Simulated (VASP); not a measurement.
TiBr:

```
Ti Br
1.0
     4.11367    0.00000    0.00000
     0.00000    4.11367    0.00000
     0.00000    0.00000    3.27824
Ti Br
1 1
Direct
  0.00000 0.00000 0.00000
  0.50000 0.50000 0.50000
```

The cell was generated, and may not be a known phase.

```yaml
Program: VASP 6.6.1
Task: relaxation of cell and atoms
Functional: PBE
Potentials_or_basis: VASP PAW PBE potentials, release 64 (Ti_sv, Br)
Cutoff: 600 eV
k_mesh: 4 × 4 × 6
Occupations: gaussian, width 0.1 eV
Spin: collinear spin
Starting_moments: "[1.0, 0.0] μB"
```

At the start: pressure -6.2 GPa; volume 27.74 Å³/atom.

Problem. Where does the relaxation end?

Solution. Over 8 steps the energy falls by 436.4 meV/atom and the volume is 17.61 Å³/atom (-36.5 %); space group P4/mmm (No. 123, to 0.1 Å) before, Pm-3m (No. 221, to 0.1 Å); moment 0.01 μB per cell.

The path:
```
step  energy change (eV)  largest force (eV/Å)  pressure (GPa)  volume (Å³)
   1              0.0000                0.0000           -6.23        55.48
   2             -0.4182                0.0000           -5.40        47.20
   3              0.0717                0.0000           44.21        26.70
   4             -0.5752                0.0000           -8.16        42.33
   5             -0.8623                0.0000            2.58        34.02
   6             -0.8666                0.0000            0.33        35.13
   7             -0.8671                0.0000            0.91        34.78
   8             -0.8727                0.0000            0.00        35.21
```

Final structure:
```xyz
2
Lattice="3.2911 0.0000 0.0000 0.0000 3.2911 0.0000 0.0000 0.0000 3.2510" Properties=species:S:1:pos:R:3 pbc="T T T"
Ti    0.0000    0.0000    0.0000
Br    1.6456    1.6456    1.6255
```

Caveat: the k points lie up to 0.48 Å⁻¹ apart in the final cell; the volume moved by over 15 % at a fixed basis, so the end points are rough.

Timing: the PBE cell relaxation behind this (2 atoms in its input) took 2.6 min on one MPI rank of Intel Xeon 6975P-C (Granite Rapids). Command: `mpirun -np 1 vasp_std > vasp.out`. The host was shared with other jobs, which can slow a run.
